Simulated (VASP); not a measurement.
Wanted: the native input for a VASP 6.6.1 run.

- Task: single point
- Functional: PBE
- Potentials or basis: VASP PAW PBE potentials, release 64 (Mg, O)
- Cutoff: 520 eV
- k mesh: 9 × 9 × 1
- Occupations: gaussian, width 0.02 eV
- Spin: no spin polarisation
- Dipole correction: yes
- Further INCAR settings: ALGO = Normal; EDIFF = 1e-06; NBANDS = 11; NELMDL = -8

The structure of MgO lies in POSCAR:

```
MgO
1.0
    3.3070000000      0.0000000000      0.0000000000
   -1.6535000000      2.8639460103      0.0000000000
    0.0000000000      0.0000000000     28.0000000000
Mg O
1 1
Direct
    0.3333333333      0.6666666667      0.5000000000
    0.6666666667      0.3333333333      0.5000000000
```

The input as run:

INCAR

```
SYSTEM = MgO
PREC = Accurate
ENCUT = 520
EDIFF = 1E-6
ISMEAR = 0
SIGMA = 0.02
LREAL = .FALSE.
LASPH = .TRUE.
NELM = 120
ALGO = Normal
ISIF = 2
LWAVE = .FALSE.
LCHARG = .TRUE.
LDIPOL = .TRUE.
IDIPOL = 3
DIPOL = 0.5 0.5 0.500
GGA = PE
LELF = .TRUE.
LVHAR = .TRUE.
LVACPOTAV = .TRUE.
NBANDS = 11
GGA_COMPAT = .FALSE.
NELMDL = -8
```

KPOINTS

```
regular mesh
0
G
  9 9 1
  0 0 0
```

Potentials or basis: VASP PAW PBE potentials, release 64 (Mg, O).

Command:

```sh
$ cat potpaw_PBE.64/Mg/POTCAR potpaw_PBE.64/O/POTCAR > POTCAR
$ mpirun -np 1 vasp_std > vasp.out
```

It gave:

The band gap on the k mesh is 3.35 eV (least direct gap 3.69 eV).

Run time: 2 min on 1 thread of Intel Xeon 8481C, with other jobs on the host, peak memory 0.4 GiB.
